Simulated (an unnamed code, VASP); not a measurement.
**Se: VASP beside the unnamed code**

INCAR

```
SYSTEM = Se
  PREC = Accurate
  ENCUT = 520
  EDIFF = 1E-6
  ISMEAR = -1
  SIGMA = 0.01
  LREAL = .False.
  LASPH = .True.
  NELM = 80
  ALGO = Normal
  ISIF = 2
  LWAVE = .False.
  LCHARG = .False.
  GGA = PE
  NBANDS = 27
```

Contents of KPOINTS:

```
Automatic mesh
0
Gamma
  6 6 6
  0 0 0
```

Contents of POSCAR:

```
Se
1.0
    5.6809998619      3.2799267995      1.5206199000
   -5.6809998619      3.2799267995      1.5206199000
    0.0000000000     -6.5598535991      1.5206199000
Se
6
Direct
    0.2806600000      0.1625100000      0.9181800000
    0.9181800000      0.2806600000      0.1625100000
    0.1625100000      0.9181800000      0.2806600000
    0.7193400000      0.8374900000      0.0818200000
    0.0818200000      0.7193400000      0.8374900000
    0.8374900000      0.0818200000      0.7193400000
```

Input for the unnamed code:

```yaml
crystal:
  lattice:
    - [5.6809998619, 3.2799267995, 1.5206199]
    - [-5.6809998619, 3.2799267995, 1.5206199]
    - [0.0, -6.5598535991, 1.5206199]
  atoms:
    - { symbol: Se, position: [0.28066, 0.16251, 0.91818] }
    - { symbol: Se, position: [0.91818, 0.28066, 0.16251] }
    - { symbol: Se, position: [0.16251, 0.91818, 0.28066] }
    - { symbol: Se, position: [0.71934, 0.83749, 0.08182] }
    - { symbol: Se, position: [0.08182, 0.71934, 0.83749] }
    - { symbol: Se, position: [0.83749, 0.08182, 0.71934] }
kpoints:
  mp_grid: { grid: [6, 6, 6] }
  band_path:
    path:
      - [0.0, 0.0, 0.0]
      - [0.5, 0.0, 0.0]
      - [0.5, -0.5, 0.5]
      - [0.2024896529, -0.7975103471, 0.2024896529]
      - [0.2024896529, 0.2024896529, 0.2024896529]
      - [0.0, 0.0, 0.0]
      - [0.5, -0.5, 0.0]
    npoints: 5
scf:
  occupations: { method: fermi_dirac, width: 0.01 }
hamiltonian:
  xc: pbe
  pseudopotentials: { kind: all_electron, lapw: { basis_error: 0.001 } }
output:
  forces: true
  stress: true
  eigenvalues: true
```

Change from the starting cell: zz strain of +3 %.

Alike in both runs: task single point; functional PBE; k mesh 6 × 6 × 6; occupations fermi-dirac, width 0.01 eV; no spin polarisation.

|  | VASP | unnamed code |
| --- | --- | --- |
| version | VASP 6.6.1 | unnamed code |
| potentials or method | VASP PAW PBE potentials, release 64 (Se), cutoff 520 eV | all-electron LAPW, scalar-relativistic |

The unnamed code gave:

```
gap on the k mesh at the Fermi level (eV)                     : 1.35
pressure (GPa)                                                : 1.6
traceless stress, the component that is largest in VASP (GPa) : -0.23
rms of the force components (eV/Å)                            : 0.160
```

**Question.** What did VASP give for the same quantities?

**Answer.** gap on the k mesh at the Fermi level (eV): 1.34; pressure (GPa): 1.7; traceless stress, the component that is largest in VASP (GPa): -0.27; rms of the force components (eV/Å): 0.180.

Atom by atom the forces differ by 0.023 eV/Å (rms over components). The unnamed code ran all-electron here, and VASP with PAW potentials.

Cost of the runs:

- unnamed code: 52 s of wall time on 2 threads of an Intel Xeon 6975P-C (Granite Rapids), started by `dft run input.yaml --threads 2 --pin off --max-ram 6144MiB --backend cpu --events-out ev --progress --plain --runs-dir out`.

Each time is that of a single run on a shared host, so it is rough. A time includes anything else that the run computed. The unnamed code was a development build. These times show the scale of the cost.
